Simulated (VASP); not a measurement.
# AlCo (P1) in VASP: a series of runs

Runs on AlCo. Level: PBE. Tasks: single point, relaxation of cell and atoms.

All numbers are computed with VASP 6.6.1; they aren't measurements. Logs are shortened: lines on timing, memory, paths and dates and some standing lists are left out, and cuts for length are marked.

## 1. The cell of the first run

The typed cell holds 2 atoms: a = 2.852 Å, b = 2.852 Å, c = 2.852 Å, α = 90.00°, β = 90.00°, γ = 90.00°.

## 2. Single point, PBE (atom 1 moved 0.15 Å)

Input file INCAR:

```
PREC = Accurate
ENCUT = 520
EDIFF = 1E-6
ISMEAR = 0
SIGMA = 0.15
LREAL = F
LASPH = T
NELM = 80
ALGO = Fast
ISIF = 2
LWAVE = F
LCHARG = F
GGA = PE
NBANDS = 13
```

Input file KPOINTS:

```
regular mesh
0
Gamma
  12 12 12
```

Input file POSCAR:

```
AlCo
1.0
    2.8519024034      0.0000000000      0.0000000000
    0.0000000000      2.8519024034      0.0000000000
    0.0000000000      0.0000000000      2.8519024034
Al Co
1 1
Direct
    0.0135156604     -0.0162647110     -0.0156327628
    0.4864843396      0.5162647110      0.5156327628
```

Potentials or basis: VASP PAW PBE potentials, release 64 (Al, Co).

Started as:

```sh
> cat potpaw_PBE.64/Al/POTCAR potpaw_PBE.64/Co/POTCAR > POTCAR
> mpirun -np 1 vasp_std > vasp.out
```

OUTCAR:

```text
PREC = Accurate
   ENCUT = 520
   EDIFF = 1E-6
   ISMEAR = 0
   LREAL = F
   LASPH = T
   NELM = 80
   ISIF = 2
   GGA = PE

 ion  position               nearest neighbor table
   1  0.014  0.984  0.984-   2 2.32   2 2.41   2 2.43   2 2.43   2 2.52   2 2.52   2 2.53   2 2.62

   2  0.486  0.516  0.516-   1 2.32   1 2.41   1 2.43   1 2.43   1 2.52   1 2.52   1 2.53   1 2.62

  LATTYP: Found a simple cubic cell.
 ALAT       =     2.8519024034

  Lattice vectors:

 A1 = (   2.8519024034,   0.0000000000,   0.0000000000)
 A2 = (   0.0000000000,   2.8519024034,   0.0000000000)
 A3 = (   0.0000000000,   0.0000000000,   2.8519024034)

Analysis of symmetry for initial positions (statically):
=====================================================================
 Subroutine PRICEL returns:
 Original cell was already a primitive cell.

 Routine SETGRP: Setting up the symmetry group for a
 simple cubic supercell.

 Subroutine GETGRP returns: Found  1 space group operations
 (whereof  1 operations were pure point group operations)
 out of a pool of 48 trial point group operations.

The static configuration has the point symmetry C_1 .

Analysis of symmetry for dynamics (positions and initial velocities):
=====================================================================
 Subroutine PRICEL returns:
 Original cell was already a primitive cell.

 Routine SETGRP: Setting up the symmetry group for a
 simple cubic supercell.

 Subroutine GETGRP returns: Found  1 space group operations
 (whereof  1 operations were pure point group operations)
 out of a pool of 48 trial point group operations.

The dynamic configuration has the point symmetry C_1 .

 Subroutine INISYM returns: Found  1 space group operations
 (whereof  1 operations are pure point group operations),
 and found     1 'primitive' translations

----------------------------------------------------------------------------------------

                                     Primitive cell

  volume of cell :      23.1955

  direct lattice vectors                    reciprocal lattice vectors
     2.851902403  0.000000000  0.000000000     0.350643135  0.000000000  0.000000000
     0.000000000  2.851902403  0.000000000     0.000000000  0.350643135  0.000000000
     0.000000000  0.000000000  2.851902403     0.000000000  0.000000000  0.350643135

  length of vectors
     2.851902403  2.851902403  2.851902403     0.350643135  0.350643135  0.350643135

  position of ions in fractional coordinates (direct lattice)
     0.013515660  0.983735289  0.984367237
     0.486484340  0.516264711  0.515632763

  ion indices of the primitive-cell ions
   primitive index   ion index
                 1           1
                 2           2

----------------------------------------------------------------------------------------

 KPOINTS: regular mesh

Automatic generation of k-mesh.
 Grid dimensions read from file:
 generate k-points for:   12   12   12

 Generating k-lattice:

  Cartesian coordinates                     Fractional coordinates (reciprocal lattice)
     0.029220261  0.000000000  0.000000000     0.083333333  0.000000000  0.000000000
     0.000000000  0.029220261  0.000000000     0.000000000  0.083333333  0.000000000
     0.000000000  0.000000000  0.029220261     0.000000000  0.000000000  0.083333333

  Length of vectors
     0.029220261  0.029220261  0.029220261

  Shift w.r.t. Gamma in fractional coordinates (k-lattice)
     0.000000000  0.000000000  0.000000000

 Subroutine IBZKPT returns following result:
 ===========================================

 Found    868 irreducible k-points:

 Following reciprocal coordinates:
            Coordinates               Weight
  0.000000  0.000000  0.000000      1.000000
  0.083333  0.000000  0.000000      2.000000
  0.000000  0.083333  0.000000      2.000000
  0.000000  0.000000  0.083333      2.000000
  0.166667  0.000000  0.000000      2.000000
  0.000000  0.166667  0.000000      2.000000
[... 16 lines left out ...]
 -0.083333  0.083333  0.000000      2.000000
 -0.083333  0.000000  0.083333      2.000000
 [... further k-points ...]
   k-points           NKPTS =    868   k-points in BZ     NKDIM =    868   number of bands    NBANDS=     13
   number of dos      NEDOS =    301   number of ions     NIONS =      2
   total plane-waves  NPLWV =  13824
   dimension x,y,z NGX =    24 NGY =   24 NGZ =   24
   dimension x,y,z NGXF=    48 NGYF=   48 NGZF=   48
   ions per type =               1   1
   NGX,Y,Z   is equivalent  to a cutoff of  13.99, 13.99, 13.99 a.u.
   NGXF,Y,Z  is equivalent  to a cutoff of  27.98, 27.98, 27.98 a.u.
 SYSTEM =  unknown system
   PREC   = accura    normal or accurate (medium, high low for compatibility)
   ISTART =      0    job   : 0-new  1-cont  2-samecut
   ICHARG =      2    charge: 1-file 2-atom 10-const
   ISPIN  =      1    spin polarized calculation?
   LNONCOLLINEAR =      F non collinear calculations
   LSORBIT =      F    spin-orbit coupling
   LASPH  =      T    aspherical Exc in radial PAW
   ENCUT  =  520.0 eV  38.22 Ry    6.18 a.u.   5.30  5.30  5.30*2*pi/ulx,y,z
   NELM   =     80;   NELMIN=  2; NELMDL= -5     # of ELM steps
   EDIFF  = 0.1E-05   stopping-criterion for ELM
   LREAL  =      F    real-space projection
   EDIFFG = 0.1E-04   stopping-criterion for IOM
   NSW    =      0    number of steps for IOM
   IBRION =     -1    ionic relax: 0-MD 1-quasi-New 2-CG
   NFREE  =      0    steps in history (QN), initial steepest desc. (CG)
   ISIF   =      2    stress and relaxation
   ISYM   =      2    0-nonsym 1-usesym 2-fastsym
   POTIM  = 0.5000    time-step for ionic-motion
   TEBEG  =    0.0;   TEEND  =   0.0 temperature during run
   PSTRESS=    0.0 pullay stress
   NELECT =      12.0000    total number of electrons
   NUPDOWN=      -1.0000    fix difference up-down
   EMIN   =  10.00;   EMAX   =-10.00  energy-range for DOS
   EFERMI =   0.00;   METHOD = LEGACY
   ISMEAR =     0;   SIGMA  =   0.15  broadening in eV -4-tet -1-fermi 0-gaus
   EFERMI_NEDOS =   21; number of points for ismear=-14 and -15
   IALGO  =     68    algorithm
   IMIX   =      4    mixing-type and parameters
     AMIX     =   0.40;   BMIX     =  1.00
     AMIX_MAG =   1.60;   BMIX_MAG =  1.00
  volume/ion in A,a.u.               =      11.60        78.27
  Fermi-wavevector in a.u.,A,eV,Ry     =   1.314218  2.483511 23.499543  1.727168
  Thomas-Fermi vector in A             =   2.444486
   LORBIT       =      0    0 simple, 1 ext, 2 COOP (PROOUT), +10 PAW based schemes
   GGA     = PE    functional components
   LHFCALC =     F    Hartree Fock is set to
   AEXX    =    0.0000 exact exchange contribution
   IVDW    =     0    specifies the selected vdW correction
   LEPSILON=     F    determine dielectric tensor
   LRPA    =     F    only Hartree local field effects (RPA)
 non-spin polarized calculation
 RMM-DIIS sequential band-by-band and
 Gauss-broadening in eV      SIGMA  =   0.15
  energy-cutoff  :      520.00
  volume of cell :       23.20
 maximum number of plane-waves:       647
 NGX is ok and might be reduce to    24
   NGX = 11   NGY = 11   NGZ = 11

 number of electron      12.0000001 magnetization

 Free energy of the ion-electron system (eV)
  ---------------------------------------------------
  ext. energy  EPLUGINS =         0.00000000
  ---------------------------------------------------
  free energy    TOTEN  =       -11.90930679 eV

  energy without entropy =      -11.89960281  energy(sigma->0) =      -11.90445480

 E-fermi :  10.5338     XC(G=0): -12.2491

 val. band max:       10.5295104621   @ k =   0.0000   0.4167   0.4167
 cond. band min:      10.5340275118   @ k =   0.4167   0.0000   0.4167
 fundamental gap:      0.0045170497
 Fermi energy:        10.5337572793

 k-point     1 :       0.0000    0.0000    0.0000
  band No.  band energies     occupation
      1      -0.5088      2.00000
      2       7.5726      2.00000
      3       7.5757      2.00000
      4       9.6637      2.00000
      5       9.7020      2.00000
      6       9.7030      2.00000
      7      16.4877      0.00000
      8      16.4928      0.00000
      9      16.5636      0.00000
     10      19.3133      0.00000
     11      19.3152      0.00000
     12      25.4806      0.00000
     13      31.8862      0.00000

 k-point     2 :       0.0833    0.0000    0.0000
  band No.  band energies     occupation
      1      -0.3774      2.00000
      2       7.5592      2.00000
      3       7.6115      2.00000
      4       9.6016      2.00000
      5       9.6323      2.00000
      6       9.7025      2.00000
      7      15.3300      0.00000
      8      16.6719      0.00000
      9      16.7514      0.00000
     10      19.2993      0.00000
     11      20.3615      0.00000
     12      25.9060      0.00000
     13      30.6585      0.00000

 k-point     3 :       0.0000    0.0833    0.0000
  band No.  band energies     occupation
      1      -0.3775      2.00000
      2       7.5616      2.00000
      3       7.6090      2.00000
      4       9.6046      2.00000
      5       9.6317      2.00000
      6       9.7002      2.00000
      7      15.3331      0.00000
      8      16.6758      0.00000
      9      16.7424      0.00000
     10      19.2979      0.00000
     11      20.3666      0.00000
     12      25.9045      0.00000
     13      30.7450      0.00000

 k-point     4 :       0.0000    0.0000    0.0833
  band No.  band energies     occupation
      1      -0.3775      2.00000
      2       7.5610      2.00000
      3       7.6096      2.00000
      4       9.6038      2.00000
      5       9.6318      2.00000
      6       9.7008      2.00000
      7      15.3323      0.00000
      8      16.6751      0.00000
      9      16.7443      0.00000
     10      19.2982      0.00000
     11      20.3654      0.00000
     12      25.9049      0.00000
     13      30.7114      0.00000

 k-point     5 :       0.1667    0.0000    0.0000
  band No.  band energies     occupation
      1       0.0137      2.00000
      2       7.4663      2.00000
      3       7.7114      2.00000
      4       9.4265      2.00000
      5       9.4505      2.00000
      6       9.7198      2.00000
      7      13.5478      0.00000
      8      17.1955      0.00000
      9      17.2656      0.00000
     10      19.2532      0.00000
     11      21.7829      0.00000
     12      27.2058      0.00000
     13      28.7118      0.00000
[... 257 lines left out ...]
 k-point    22 :       0.0833    0.0000    0.0833
  band No.  band energies     occupation
      1      -0.2467      2.00000
      2       7.5780      2.00000
      3       7.6194      2.00000
      4       9.5390      2.00000
      5       9.6177      2.00000
      6       9.6434      2.00000
      7      15.2426      0.00000
      8      15.7692      0.00000
      9      16.9181      0.00000
     10      19.8242      0.00000
     11      20.9438      0.00000
     12      26.2907      0.00000
     13      29.3509      0.00000

 k-point    23 :      -0.0833    0.0833    0.0000
  band No.  band energies     occupation
      1      -0.2466      2.00000
      2       7.5781      2.00000
      3       7.6197      2.00000
      4       9.5365      2.00000
      5       9.6042      2.00000
      6       9.6582      2.00000
      7      15.2757      0.00000
      8      15.7370      0.00000
      9      16.9146      0.00000
     10      19.8284      0.00000
     11      20.9484      0.00000
     12      26.2555      0.00000
     13      29.3641      0.00000

 k-point    24 :      -0.0833    0.0000    0.0833
  band No.  band energies     occupation
      1      -0.2466      2.00000
      2       7.5775      2.00000
      3       7.6204      2.00000
      4       9.5356      2.00000
      5       9.6052      2.00000
      6       9.6581      2.00000
      7      15.2766      0.00000
      8      15.7340      0.00000
      9      16.9176      0.00000
     10      19.8272      0.00000
     11      20.9481      0.00000
     12      26.2567      0.00000
     13      29.3638      0.00000

 [... further k-points ...]

------------------------ aborting loop because EDIFF is reached ----------------------------------------

  FORCE on cell =-STRESS in cart. coord.  units (eV):
  Direction    XX          YY          ZZ          XY          YZ          ZX
  --------------------------------------------------------------------------------------
  -------------------------------------------------------------------------------------
  Total        0.2337784      0.2104570      0.2161181     -0.1790535      0.2056941     -0.1724927
  in kB       16.1477098     14.5368382     14.9278699    -12.3677159     14.2078540    -11.9145396
  external PRESSURE =      15.2041393 kB  Pullay stress =       0.0000000 kB

 VOLUME and BASIS-vectors are now :
 -----------------------------------------------------------------------------
  energy-cutoff  :      520.00
  volume of cell :       23.20
      direct lattice vectors                 reciprocal lattice vectors
     2.851902403  0.000000000  0.000000000     0.350643135  0.000000000  0.000000000
     0.000000000  2.851902403  0.000000000     0.000000000  0.350643135  0.000000000
     0.000000000  0.000000000  2.851902403     0.000000000  0.000000000  0.350643135

 POSITION                                       TOTAL-FORCE (eV/Angst)
 -----------------------------------------------------------------------------------
      0.03855      2.80552      2.80732        -0.590218      0.704278      0.678311
      1.38741      1.47234      1.47053         0.590218     -0.704278     -0.678311
 -----------------------------------------------------------------------------------
    total drift:                               -0.000128      0.000181      0.000183

  FREE ENERGIE OF THE ION-ELECTRON SYSTEM (eV)
  ---------------------------------------------------
  free  energy   TOTEN  =       -11.9093067943 eV

  energy  without entropy=      -11.8996028089  energy(sigma->0) =      -11.90445480
```

It took 5 min on 1 thread of Intel Xeon 8259CL, shared host; peak memory 0.38 GiB.

Results:

* Free energy: -11.9093 eV
* Pressure: 1.5 GPa
* Largest force: 1.142 eV/Å
* Band gap on the k mesh: zero (bands 6 and 7 overlap by 2.60 eV)

Forces in eV/Å, atoms in the order of the input:
```
Al  -0.590  0.704  0.678
Co   0.590 -0.704 -0.678
```

Levels at points of the mesh, in eV from the Fermi level:
```
           k point  band 3  band 4  band 5  band 6  band 7  band 8  band 9  band 10
(0.00, 0.00, 0.00)   -2.96   -0.87   -0.83   -0.83    5.95    5.96    6.03     8.78
(0.50, 0.00, 0.00)   -2.38   -1.72   -1.71   -0.74    0.18    8.45   10.63    10.65
(0.00, 0.50, 0.00)   -2.38   -1.72   -1.71   -0.74    0.18    8.46   10.61    10.63
(0.00, 0.00, 0.50)   -2.38   -1.72   -1.71   -0.74    0.18    8.45   10.62    10.63
(0.50, 0.50, 0.00)   -2.68   -2.57   -1.50   -1.47   -0.24    2.42    3.42    12.80
(0.00, 0.50, 0.50)   -2.67   -2.56   -1.50   -1.48   -0.24    2.43    3.42    12.79
(0.50, 0.00, 0.50)   -2.68   -2.58   -1.49   -1.47   -0.24    2.42    3.42    12.80
(0.50, 0.50, 0.50)   -3.92   -0.20   -0.20    2.36    2.38    2.39    3.93     5.34
```

Caveat: the cell differs from its parent crystal (atom 1 moved 0.15 Å); the run has no spin polarisation; forces of over 1 eV/Å act on the atoms, so gaps and moduli don't describe the material at rest. Spin polarisation is off, so any magnetic state and its effect on volume and gap are missing.

## 3. Relaxation of cell and atoms, PBE

Input file INCAR:

```
PREC = Accurate
ENCUT = 600
EDIFF = 1E-6
ISMEAR = 0
SIGMA = 0.15
LREAL = False
LASPH = True
NELM = 80
ALGO = Fast
ISIF = 3
LWAVE = False
LCHARG = False
GGA = PE
IBRION = 2
NSW = 100
EDIFFG = -0.01
```

KPOINTS is that of step 2.

POSCAR is that of step 2.

Potentials or basis: VASP PAW PBE potentials, release 64 (Al, Co).

Started as:

```sh
> cat potpaw_PBE.64/Al/POTCAR potpaw_PBE.64/Co/POTCAR > POTCAR
> mpirun -np 1 vasp_std > vasp.out
```

Wall time 27 min (1 thread of Intel Xeon 8259CL, shared host); peak memory 0.45 GiB.

The run converged. Its results:

```yaml
Free_energy: -11.9928 eV
Relaxed_volume: 11.60 Å³/atom
Relaxed_cell: a = 2.853 Å, b = 2.852 Å, c = 2.852 Å, α = 90.00°, β = 90.00°, γ = 90.00°
Space_group_after_relaxing_to_0.1_Å: Pm-3m (No. 221)
Energy_gained_by_relaxing: 41.8 meV/atom
Ionic_steps: 17
Pressure_after_relaxing: 0.0 GPa
Largest_force_after_relaxing: 0.005 eV/Å
Band_gap_on_the_k_mesh: zero (bands 6 and 7 overlap by 2.63 eV)
```

Forces on the atoms (eV/Å):
```
Al   0.002 -0.003 -0.003
Co  -0.002  0.003  0.003
```

Step by step:
```csv
step,energy change (eV),largest force (eV/Å),pressure (GPa),volume (Å³)
1,0.0000,1.1417,1.75,23.20
2,-0.0718,0.2544,-3.16,23.62
3,-0.0731,0.1404,-3.73,23.69
4,-0.0793,0.1134,2.90,22.82
5,-0.0827,0.0056,0.23,23.14
6,-0.0827,0.0139,0.41,23.12
7,-0.0836,0.0169,0.36,23.18
8,-0.0836,0.0166,0.15,23.18
9,-0.0836,0.0162,0.14,23.18
10,-0.0836,0.0028,-0.42,23.21
11,-0.0836,0.0113,-0.16,23.20
12,-0.0836,0.0117,0.06,23.19
13,-0.0836,0.0099,-0.15,23.20
14,-0.0836,0.0109,-0.02,23.20
15,-0.0836,0.0096,-0.45,23.20
16,-0.0836,0.0111,0.09,23.20
17,-0.0836,0.0045,-0.05,23.21
```

Final structure:
```xyz
2
Lattice="2.8526 0.0001 0.0001 0.0001 2.8522 -0.0001 0.0001 -0.0001 2.8523" Properties=species:S:1:pos:R:3 pbc="T T T"
Al    2.8523    0.0003    0.0003
Co    1.4266    1.4259    1.4259
```

Levels at points of the mesh, in eV from the Fermi level:
```
           k point  band 4  band 5  band 6  band 7  band 8  band 9
(0.00, 0.00, 0.00)   -0.83   -0.83   -0.83    5.96    5.96    5.96
(0.50, 0.00, 0.00)   -1.70   -1.70   -0.72    0.18    8.40   10.60
(0.00, 0.50, 0.00)   -1.70   -1.70   -0.72    0.18    8.40   10.60
(0.00, 0.00, 0.50)   -1.70   -1.70   -0.72    0.18    8.40   10.60
(0.50, 0.50, 0.00)   -2.67   -1.49   -1.49   -0.23    2.42    3.44
(0.00, 0.50, 0.50)   -2.67   -1.49   -1.49   -0.23    2.42    3.44
(0.50, 0.00, 0.50)   -2.67   -1.49   -1.49   -0.23    2.42    3.44
(0.50, 0.50, 0.50)   -0.20   -0.20    2.39    2.39    2.39    4.09
```

Caveat: the run has no spin polarisation. Spin polarisation is off, so any magnetic state and its effect on volume and gap are missing.
